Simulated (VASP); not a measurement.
# Fe2Pt3 (R-3m) in VASP: single point with PBE

Aim: the single point of Fe2Pt3 with PBE.

Everything below comes from runs of VASP 6.6.1. Logs are shortened: lines on timing, memory, paths and dates and some standing lists are left out, and cuts for length are marked.

### 1 The cell of the first run

It takes space group R-3m (No. 166, trigonal). Conventional cell: a = 4.314 Å, b = 4.314 Å, c = 13.209 Å, α = 90.00°, β = 90.00°, γ = 120.00°. Within 3.5 Å of Fe (site symmetry 3m) lie 3 Fe at 2.64 Å and 11 Pt at 2.64 to 3.05 Å. Within 3.5 Å of Pt (site symmetry -3m) lie 6 Pt at 2.64 Å and 8 Fe at 2.64 to 3.05 Å. Within 3.5 Å of Pt (site symmetry 3m) lie 7 Fe at 2.64 to 3.05 Å and 7 Pt at 2.64 to 3.05 Å.

### 2 Single point, PBE, collinear spin, ferromagnetic start

Input file INCAR:

```
SYSTEM = Fe2Pt3
ALGO     = Normal         ! electronic algorithm
EDIFF    = 1E-6           ! SCF threshold, eV
ENCUT    = 520            ! plane-wave cutoff, eV
GGA      = PE             ! functional
ISIF     = 2              ! what is computed and relaxed
ISMEAR   = 0              ! smearing method
ISPIN    = 2              ! spin polarisation
LASPH    = .True.         ! aspherical terms in the spheres
LCHARG   = .True.         ! write CHGCAR
LELF     = .True.         ! ELF
LMAXMIX  = 4              ! l up to which the mixer works
LORBIT   = 11             ! projections on sites
LREAL    = .False.        ! projectors in reciprocal space
LVHAR    = .True.       
LWAVE    = .False.        ! write WAVECAR
MAGMOM   = 4 4 0 0 0      ! initial moments
NBANDS   = 35             ! bands
NELM     = 150            ! most SCF steps
PREC     = Accurate       ! precision mode
SIGMA    = 0.1            ! smearing width, eV
```

Input file KPOINTS:

```
k-points
0
Gamma
  6 6 6
  0 0 0
```

Input file POSCAR:

```
Fe2Pt3
1.0
    2.1570067600      1.2453484400      4.4029716200
   -2.1570067600      1.2453484400      4.4029716200
    0.0000000000     -2.4906968700      4.4029716200
Fe Pt
2 3
Direct
    0.2000000000      0.2000000000      0.2000000000
    0.8000000000      0.8000000000      0.8000000000
    0.0000000000      0.0000000000      0.0000000000
    0.4000000000      0.4000000000      0.4000000000
    0.6000000000      0.6000000000      0.6000000000
```

Potentials or basis: VASP PAW PBE potentials, release 64 (Fe, Pt).

Launch:

```
> cat potpaw_PBE.64/Fe/POTCAR potpaw_PBE.64/Pt/POTCAR > POTCAR
> mpirun -np 1 vasp_std > vasp.out
```

OUTCAR:

```text
SYSTEM = Fe2Pt3
   EDIFF = 1E-6
   ENCUT = 520
   GGA = PE
   ISIF = 2
   ISMEAR = 0
   ISPIN = 2
   LASPH = .True.
   LORBIT = 11
   LREAL = .False.
   NELM = 150
   PREC = Accurate

 ion  position               nearest neighbor table
   1  0.200  0.200  0.200-   5 2.64   5 2.64   2 2.64   2 2.64   4 2.64   3 2.64   5 2.64   2 2.64
                             3 3.05   3 3.05   4 3.05   4 3.05   3 3.05   4 3.05
   2  0.800  0.800  0.800-   4 2.64   4 2.64   1 2.64   1 2.64   5 2.64   3 2.64   4 2.64   1 2.64
                             3 3.05   3 3.05   5 3.05   5 3.05   3 3.05   5 3.05
   3  0.000  0.000  0.000-   5 2.64   5 2.64   4 2.64   4 2.64   1 2.64   2 2.64   5 2.64   4 2.64
                             1 3.05   2 3.05   1 3.05   2 3.05   1 3.05   2 3.05
   4  0.400  0.400  0.400-   3 2.64   3 2.64   2 2.64   2 2.64   1 2.64   5 2.64   3 2.64   2 2.64
                             5 3.05   5 3.05   1 3.05   1 3.05   5 3.05   1 3.05
   5  0.600  0.600  0.600-   1 2.64   1 2.64   3 2.64   3 2.64   2 2.64   4 2.64   1 2.64   3 2.64
                             4 3.05   4 3.05   2 3.05   2 3.05   4 3.05   2 3.05

  LATTYP: Found a trigonal (rhomboedric) cell.
 ALAT       =     5.0586292596
 COS(alpha) =     0.6363636363

  Lattice vectors:

 A1 = (   2.1570067600,   1.2453484400,   4.4029716200)
 A2 = (  -2.1570067600,   1.2453484400,   4.4029716200)
 A3 = (   0.0000000000,  -2.4906968700,   4.4029716200)

Analysis of symmetry for initial positions (statically):
=====================================================================
 Subroutine PRICEL returns:
 Original cell was already a primitive cell.

 Routine SETGRP: Setting up the symmetry group for a
 trigonal (rhombohedral) supercell.

 Subroutine GETGRP returns: Found 12 space group operations
 (whereof 12 operations were pure point group operations)
 out of a pool of 12 trial point group operations.

The static configuration has the point symmetry D_3d.

Analysis of symmetry for dynamics (positions and initial velocities):
=====================================================================
 Subroutine PRICEL returns:
 Original cell was already a primitive cell.

 Routine SETGRP: Setting up the symmetry group for a
 trigonal (rhombohedral) supercell.

 Subroutine GETGRP returns: Found 12 space group operations
 (whereof 12 operations were pure point group operations)
 out of a pool of 12 trial point group operations.

The dynamic configuration has the point symmetry D_3d.

Analysis of structural, dynamic, and magnetic symmetry:
=====================================================================
 Subroutine PRICEL returns:
 Original cell was already a primitive cell.

 Routine SETGRP: Setting up the symmetry group for a
 trigonal (rhombohedral) supercell.

 Subroutine GETGRP returns: Found 12 space group operations
 (whereof 12 operations were pure point group operations)
 out of a pool of 12 trial point group operations.

The overall configuration has the point symmetry D_3d.

 Subroutine INISYM returns: Found 12 space group operations
 (whereof 12 operations are pure point group operations),
 and found     1 'primitive' translations

----------------------------------------------------------------------------------------

                                     Primitive cell

  volume of cell :      70.9642

  direct lattice vectors                    reciprocal lattice vectors
     2.157006760  1.245348440  4.402971620     0.231802704  0.133831353  0.075706446
    -2.157006760  1.245348440  4.402971620    -0.231802704  0.133831353  0.075706446
     0.000000000 -2.490696870  4.402971620     0.000000000 -0.267662707  0.075706446

  length of vectors
     5.058629260  5.058629260  5.058629259     0.278163245  0.278163245  0.278163244

  position of ions in fractional coordinates (direct lattice)
     0.200000000  0.200000000  0.200000000
     0.800000000  0.800000000  0.800000000
     0.000000000  0.000000000  0.000000000
     0.400000000  0.400000000  0.400000000
     0.600000000  0.600000000  0.600000000

  ion indices of the primitive-cell ions
   primitive index   ion index
                 1           1
                 2           2
                 3           3
                 4           4
                 5           5

----------------------------------------------------------------------------------------

[... 50 lines left out ...]
 [... further k-points ...]
   k-points           NKPTS =     32   k-points in BZ     NKDIM =     32   number of bands    NBANDS=     35
   number of dos      NEDOS =    301   number of ions     NIONS =      5
   total plane-waves  NPLWV =  64000
   dimension x,y,z NGX =    40 NGY =   40 NGZ =   40
   dimension x,y,z NGXF=    80 NGYF=   80 NGZF=   80
   ions per type =               2   3
   NGX,Y,Z   is equivalent  to a cutoff of  13.15, 13.15, 13.15 a.u.
   NGXF,Y,Z  is equivalent  to a cutoff of  26.29, 26.29, 26.29 a.u.
 SYSTEM =  Fe2Pt3
   PREC   = accura    normal or accurate (medium, high low for compatibility)
   ISTART =      0    job   : 0-new  1-cont  2-samecut
   ICHARG =      2    charge: 1-file 2-atom 10-const
   ISPIN  =      2    spin polarized calculation?
   LNONCOLLINEAR =      F non collinear calculations
   LSORBIT =      F    spin-orbit coupling
   LASPH  =      T    aspherical Exc in radial PAW
   ENCUT  =  520.0 eV  38.22 Ry    6.18 a.u.   9.41  9.41  9.41*2*pi/ulx,y,z
   NELM   =    150;   NELMIN=  2; NELMDL= -5     # of ELM steps
   EDIFF  = 0.1E-05   stopping-criterion for ELM
   LREAL  =      F    real-space projection
   EDIFFG = 0.1E-04   stopping-criterion for IOM
   NSW    =      0    number of steps for IOM
   IBRION =     -1    ionic relax: 0-MD 1-quasi-New 2-CG
   NFREE  =      0    steps in history (QN), initial steepest desc. (CG)
   ISIF   =      2    stress and relaxation
   ISYM   =      2    0-nonsym 1-usesym 2-fastsym
   POTIM  = 0.5000    time-step for ionic-motion
   TEBEG  =    0.0;   TEEND  =   0.0 temperature during run
   PSTRESS=    0.0 pullay stress
   NELECT =      46.0000    total number of electrons
   NUPDOWN=      -1.0000    fix difference up-down
   EMIN   =  10.00;   EMAX   =-10.00  energy-range for DOS
   EFERMI =   0.00;   METHOD = LEGACY
   ISMEAR =     0;   SIGMA  =   0.10  broadening in eV -4-tet -1-fermi 0-gaus
   EFERMI_NEDOS =   21; number of points for ismear=-14 and -15
   IALGO  =     38    algorithm
   IMIX   =      4    mixing-type and parameters
     AMIX     =   0.40;   BMIX     =  1.00
     AMIX_MAG =   1.60;   BMIX_MAG =  1.00
  volume/ion in A,a.u.               =      14.19        95.78
  Fermi-wavevector in a.u.,A,eV,Ry     =   1.416819  2.677399 27.311996  2.007375
  Thomas-Fermi vector in A             =   2.538113
   LORBIT       =     11    0 simple, 1 ext, 2 COOP (PROOUT), +10 PAW based schemes
   GGA     = PE    functional components
   LHFCALC =     F    Hartree Fock is set to
   AEXX    =    0.0000 exact exchange contribution
   IVDW    =     0    specifies the selected vdW correction
   LEPSILON=     F    determine dielectric tensor
   LRPA    =     F    only Hartree local field effects (RPA)
 spin polarized calculation
 Gauss-broadening in eV      SIGMA  =   0.10
  energy-cutoff  :      520.00
  volume of cell :       70.96
 maximum number of plane-waves:      1925
 NGX is ok and might be reduce to    40

 number of electron      45.9999998 magnetization       6.7531318

 Free energy of the ion-electron system (eV)
  ---------------------------------------------------
  ext. energy  EPLUGINS =         0.00000000
  ---------------------------------------------------
  free energy    TOTEN  =       -34.87049806 eV

  energy without entropy =      -34.84475424  energy(sigma->0) =      -34.85762615

 E-fermi :   9.0960     XC(G=0): -13.0802

 val. band max:        9.0948648865   @ k =   0.5000   0.1667  -0.0000
 cond. band min:       9.0999180106   @ k =  -0.3333   0.1667   0.1667
 fundamental gap:      0.0050531240
 Fermi energy:         9.0959649624

 spin component 1

 k-point     1 :       0.0000    0.0000    0.0000
  band No.  band energies     occupation
      1      -0.5443      1.00000
      2       3.5231      1.00000
      3       3.5231      1.00000
      4       4.2290      1.00000
      5       4.2290      1.00000
      6       4.3056      1.00000
[... 901 lines left out ...]
     34      20.4986      0.00000
     35      20.6992      0.00000

 [... further k-points ...]

 spin component 2

 k-point     1 :       0.0000    0.0000    0.0000
  band No.  band energies     occupation
      1      -0.4115      1.00000
      2       3.7096      1.00000
      3       3.7096      1.00000
      4       4.5219      1.00000
      5       4.5219      1.00000
      6       4.6009      1.00000
[... 901 lines left out ...]
     34      21.0257      0.00000
     35      21.1592      0.00000

 [... further k-points ...]

------------------------ aborting loop because EDIFF is reached ----------------------------------------

  FORCE on cell =-STRESS in cart. coord.  units (eV):
  Direction    XX          YY          ZZ          XY          YZ          ZX
  --------------------------------------------------------------------------------------
  -------------------------------------------------------------------------------------
  Total        3.6157917      3.6157917      2.9575161      0.0000000      0.0000000      0.0000000
  in kB       81.6346357     81.6346361     66.7725835      0.0000000      0.0000001      0.0000000
  external PRESSURE =      76.6806184 kB  Pullay stress =       0.0000000 kB

 VOLUME and BASIS-vectors are now :
 -----------------------------------------------------------------------------
  energy-cutoff  :      520.00
  volume of cell :       70.96
      direct lattice vectors                 reciprocal lattice vectors
     2.157006760  1.245348440  4.402971620     0.231802704  0.133831353  0.075706446
    -2.157006760  1.245348440  4.402971620    -0.231802704  0.133831353  0.075706446
     0.000000000 -2.490696870  4.402971620     0.000000000 -0.267662707  0.075706446

 POSITION                                       TOTAL-FORCE (eV/Angst)
 -----------------------------------------------------------------------------------
      0.00000      0.00000      2.64178         0.000000      0.000000      0.011921
      0.00000      0.00000     10.56713         0.000000     -0.000000     -0.011921
      0.00000      0.00000      0.00000         0.000000     -0.000000      0.000000
      0.00000      0.00000      5.28357         0.000000      0.000000      0.074609
      0.00000      0.00000      7.92535         0.000000     -0.000000     -0.074609
 -----------------------------------------------------------------------------------
    total drift:                               -0.000000      0.000000     -0.000000

  FREE ENERGIE OF THE ION-ELECTRON SYSTEM (eV)
  ---------------------------------------------------
  free  energy   TOTEN  =       -34.8704980607 eV

  energy  without entropy=      -34.8447542389  energy(sigma->0) =      -34.85762615

 total charge

# of ion       s       p       d       tot
------------------------------------------
    1        0.398   0.420   6.113   6.931
    2        0.398   0.420   6.113   6.931
    3        0.695   0.656   8.108   9.459
    4        0.695   0.639   8.073   9.407
    5        0.695   0.639   8.073   9.407
--------------------------------------------------
tot          2.880   2.773  36.481  42.134

 magnetization (x)

# of ion       s       p       d       tot
------------------------------------------
    1        0.013   0.007   2.968   2.987
    2        0.013   0.007   2.968   2.987
    3       -0.013  -0.021   0.187   0.153
    4       -0.012  -0.035   0.322   0.275
    5       -0.012  -0.035   0.322   0.275
--------------------------------------------------
tot         -0.011  -0.078   6.766   6.677
```

It took 3 min on 1 thread of Intel Xeon Platinum 8488C (Sapphire Rapids), shared host; peak memory 0.35 GiB.

What came out:

| Property | Result |
| --- | --- |
| Free energy | -34.8705 eV |
| Pressure | 7.7 GPa |
| Largest force | 0.075 eV/Å |
| Net moment | 6.75 μB per cell |
| Site moments | Fe +2.99; Pt +0.15, +0.28 (each value once) μB |
| Valence electrons inside the program's atomic spheres | Fe 6.93; Pt 9.46, 9.41 (each value once) |

Forces in eV/Å, atoms in the order of the input:
```
Fe   0.000  0.000  0.012
Fe   0.000  0.000 -0.012
Pt   0.000  0.000  0.000
Pt   0.000  0.000  0.075
Pt   0.000  0.000 -0.075
```

Levels at points of the mesh, in eV from the Fermi level:
Spin up:
```tsv
k point	band 22	band 23	band 24	band 25	band 26	band 27	band 28	band 29	band 30	band 31
(0.00, 0.00, 0.00)	-1.30	-0.97	-0.97	-0.47	-0.47	3.69	3.90	6.74	6.74	7.03
(0.50, 0.00, 0.00)	-1.37	-1.33	-0.87	-0.74	-0.35	-0.12	0.21	4.74	5.82	5.90
(0.50, 0.50, 0.00)	-1.01	-0.97	-0.96	-0.67	-0.12	0.24	0.49	1.10	1.53	6.42
(0.50, 0.50, 0.50)	-1.23	-1.04	-1.04	-0.35	-0.31	-0.31	6.24	6.25	6.90	6.90
```
Spin down:
```csv
k point,band 17,band 18,band 19,band 20,band 21,band 22,band 23,band 24
"(0.00, 0.00, 0.00)",-0.76,-0.76,0.17,0.17,0.55,0.55,1.00,1.00
"(0.50, 0.00, 0.00)",-0.65,-0.62,-0.21,0.02,0.14,0.23,0.31,1.07
"(0.50, 0.50, 0.00)",-0.73,-0.48,-0.12,0.02,0.57,0.76,0.98,1.02
"(0.50, 0.50, 0.50)",-0.89,-0.21,-0.21,0.56,1.00,1.00,1.25,1.25
```

Caveat: the cell stands under pressure; spin-orbit coupling is left out, which moves the levels of the heavy elements.
